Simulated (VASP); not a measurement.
Wanted: the native input for a VASP 6.6.1 run.

```yaml
Task: single point
Functional: PBE
Potentials_or_basis: VASP PAW PBE potentials, release 64 (Al, In_d, N)
Cutoff: 520 eV
k_mesh: 1 × 1 × 1
Occupations: fermi-dirac, width 0.01 eV
Spin: collinear spin
Fixed_moment: 1 μB
Dipole_correction: no
Further_INCAR_settings: LREAL = Auto; ALGO = Normal; EDIFF = 1e-06; NBANDS = 92
```

The structure of Al15InN15 (a cell with a defect) lies in POSCAR:

```
Al15InN15
1.0
    6.2595139100      0.0000000600      0.0000000000
   -3.1297570100      5.4208980300      0.0000000000
    0.0000000000      0.0000000000     10.0348065900
Al In N
15 1 15
Direct
    0.3324857441      0.1797810943      0.2265926084
    0.3371098592      0.1409438022      0.7477120693
    0.1674026064      0.3374201064      0.9937043540
    0.3382275471      0.6987871675      0.2363020133
    0.1455717510      0.8343303944      0.5226289070
    0.3406867363      0.6475439973      0.7668902167
    0.1607202647      0.8321156320      0.9907381782
    0.8254685336      0.1771532955      0.2386380822
    0.6669299333      0.3420700684      0.5008628672
    0.8469541354      0.1641495458      0.7512915104
    0.6653585597      0.3352289510      0.9932371801
    0.8316208803      0.6750324263      0.2471366018
    0.6791771564      0.8603613153      0.4975276758
    0.8265274307      0.6548121604      0.7539482632
    0.6720884032      0.8380253483      1.0024089562
    0.2056374822      0.3634814706      0.4524063278
    0.1643299971      0.3526653664      0.1880080082
    0.3317270230      0.1660984905      0.9397419786
    0.1776814049      0.1243780985      0.5922853566
    0.3543873569      0.7488340412      0.4292538138
    0.1588410088      0.8480270179      0.1814806278
    0.3416256113      0.6726625292      0.9565390139
    0.1554567847      0.7794435474      0.7179650086
    0.8133816351      0.1786006573      0.4247746045
    0.6637299489      0.3440129200      0.1820397816
    0.8343641627      0.1683872201      0.9437354786
    0.6749838325      0.3278180017      0.6930241194
    0.8247632651      0.6689740206      0.4410873254
    0.6718536567      0.8448618539      0.1911749851
    0.8249971780      0.6651657955      0.9421390353
    0.6647084796      0.8265475453      0.6936604047
```

One way to write it, as run:

INCAR

```
SYSTEM = Al15InN15
PREC = Accurate ; ENCUT = 520
EDIFF = 1E-6 ; ISMEAR = -1
SIGMA = 0.01 ; LREAL = Auto
LASPH = .TRUE. ; NELM = 200
ALGO = Normal ; ISIF = 2
LWAVE = .FALSE. ; LCHARG = .FALSE.
ISPIN = 2 ; MAGMOM = 0.01 0 0 0 0 0.01 0 0 0 0.01 0 0 0 0 0 0.01 0.04 0.01 0.25 0 0.01 0.02 0.06 0 0.02 0.02 0 0.01 0 0 0.01
LORBIT = 11 ; NUPDOWN = 1.0
GGA = PE ; NBANDS = 92
GGA_COMPAT = .FALSE.
```

KPOINTS

```
regular mesh
0
G
  1 1 1
  0 0 0
```

Potentials or basis: VASP PAW PBE potentials, release 64 (Al, In_d, N).

The run is started by

```bash
$ cat potpaw_PBE.64/Al/POTCAR potpaw_PBE.64/In_d/POTCAR potpaw_PBE.64/N/POTCAR > POTCAR
$ mpirun -np 1 vasp_gam > vasp.out
```

Results of the run:

| Property | Result |
| --- | --- |
| Pressure | 7.4 GPa |
| Largest force | 0.056 eV/Å |
| Net moment | 1.00 μB per cell |
| Site moments | Al +0.03, -0.00, +0.01, +0.00 (each value once); In +0.04; N +0.03, +0.01, +0.22, -0.00, +0.05, +0.00, +0.02 (each value once) μB |
| Valence electrons inside the program's atomic spheres | Al 0.79, 0.78, 0.83, 0.80, 0.77, 0.76, 0.81 (each value once); In 11.70; N 3.86, 3.88, 3.80, 3.90, 3.91, 3.85, 3.84, 3.83 (each value once) |

Caveat: the k points lie up to 1.16 Å⁻¹ apart, too coarse for converged energies, forces and pressures; the total moment is fixed, so each spin has its own Fermi level and the state may be an excited one.

Wall time 4 min on 1 thread of Intel(R) Xeon(R) Processor (Emerald Rapids), on a shared host, peak memory 0.55 GiB.
